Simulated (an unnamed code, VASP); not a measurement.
Li2O: VASP beside the unnamed code

The input POSCAR:

```
Li2O
1.0
    0.0000000000      2.3050000000      2.3050000000
    2.3050000000      0.0000000000      2.3050000000
    2.3050000000      2.3050000000      0.0000000000
Li O
2 1
Direct
    0.2500000000      0.2500000000      0.2500000000
    0.7500000000      0.7500000000      0.7500000000
    0.0000000000      0.0000000000      0.0000000000
```

The input INCAR.step1:

```
PREC = Accurate
ENCUT = 650
EDIFF = 1E-5
ISMEAR = 0
SIGMA = 0.01
LREAL = F
LASPH = T
NELM = 120
ALGO = Normal
ISIF = 2
LWAVE = T
NBANDS = 13
GGA = PE
GGA_COMPAT = F
```

File INCAR.step2:

```
PREC = Accurate
ENCUT = 650
EDIFF = 1E-6
ISMEAR = 0
SIGMA = 0.01
LREAL = F
LASPH = T
NELM = 120
ALGO = Normal
ISIF = 2
LWAVE = F
LCHARG = T
GGA = PE
LHFCALC = T
AEXX = 0.15
HFSCREEN = 0.20786987370883472
PRECFOCK = Normal
LELF = T
LVHAR = T
NBANDS = 13
ISTART = 1
GGA_COMPAT = F
```

Contents of KPOINTS:

```
regular mesh
0
Gamma
  4 4 4
```

Input for the unnamed code:

```yaml
crystal:
  lattice:
    bravais: fcc
    a: 4.61
  space_group: 225
  atoms:
    - { symbol: Li, position: [0.25, 0.75, 0.75] }
    - { symbol: O, position: [0.0, 0.0, 0.0] }
  reduce_to_primitive: true
basis:
  ecutwfc: 420.0
kpoints:
  mp_grid:
    grid: [4, 4, 4]
hamiltonian:
  xc:
    exchange: pbe
    correlation: pbe
    exx:
      coeff: 0.15
      omega: 0.20786987370883472
scf:
  convergence:
    dr2_threshold: 1.0e-09
  occupations:
    method: fixed
output:
  eigenvalues: true
```

Alike in both runs: task single point; functional PBE-based screened hybrid with 15 % exact exchange with a share of 0.15 of exact exchange and HFSCREEN = 0.20786987370883472; k mesh 4 × 4 × 4; no spin polarisation.

|  | VASP | unnamed code |
| --- | --- | --- |
| version | VASP 6.6.1 | unnamed code |
| potentials or method | VASP PAW PBE potentials, release 64 (Li_sv, O), cutoff 650 eV | plane waves, PAW |
| occupations | gaussian, width 0.01 eV | fixed |
| valence electrons in the cell | 12 | 12 |

```csv
,VASP,unnamed code,unnamed code less VASP
gap on the k mesh at the Fermi level (eV),5.94,5.95,+0.014
```

VASP's potentials were made for PBE, not for PBE-based screened hybrid with 15 % exact exchange.

The k mesh is coarse, so the values compare programs but aren't converged.
